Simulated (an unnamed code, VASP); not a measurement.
# One calculation of ZnF2, two programs

```
Zn F
1.0
     4.89484    0.00000    0.00000
     0.00000    4.89484    0.00000
     0.00000    0.00000    3.23776
Zn F
2 4
Direct
  0.00000 0.00000 0.00000
  0.50000 0.50000 0.50000
  0.30440 0.30440 0.00000
  0.19560 0.80440 0.50000
  0.80440 0.19560 0.50000
  0.69560 0.69560 0.00000
```

Alike in both runs: task single point; functional PBE; k mesh 4 × 4 × 6; no spin polarisation.

|  | VASP | unnamed code |
| --- | --- | --- |
| version | VASP 6.6.1 | unnamed code |
| potentials or method | VASP PAW PBE potentials, release 64 (Zn, F) | plane waves, PAW |
| plane-wave cutoff (eV) | 600 | 420 |
| occupations | gaussian, width 0.01 eV | fixed |
| valence electrons in the cell | 52 | 52 |

```csv
,VASP,unnamed code,unnamed code less VASP
gap on the k mesh at the Fermi level (eV),3.32,3.38,+0.055
pressure (GPa),-5.0,-5.2,-0.22
"traceless stress, the component that is largest in VASP (GPa)",-0.67,-0.82,-0.147
rms of the force components (eV/Å),0.040,0.045,+0.0051
```

Atom by atom the forces differ by 0.005 eV/Å (rms over components).

Cost of the runs:

|  | VASP | unnamed code |
| --- | --- | --- |
| wall time | not given | 1.6 s |
| run on | 1 core | 2 threads |
| processor | Intel Xeon 6975P-C (Granite Rapids) | Arm Neoverse V2 |
| launch command | `mpirun -np 1 vasp_std > vasp.out` | `dft run input.yaml --threads 2 --pin off --max-ram 3686MiB --backend cpu --events-out ev --progress --plain --runs-dir out` |

Each time is that of a single run on a host shared with other jobs, which can slow it. A run may also have computed things that aren't shown. The unnamed code was a development build.
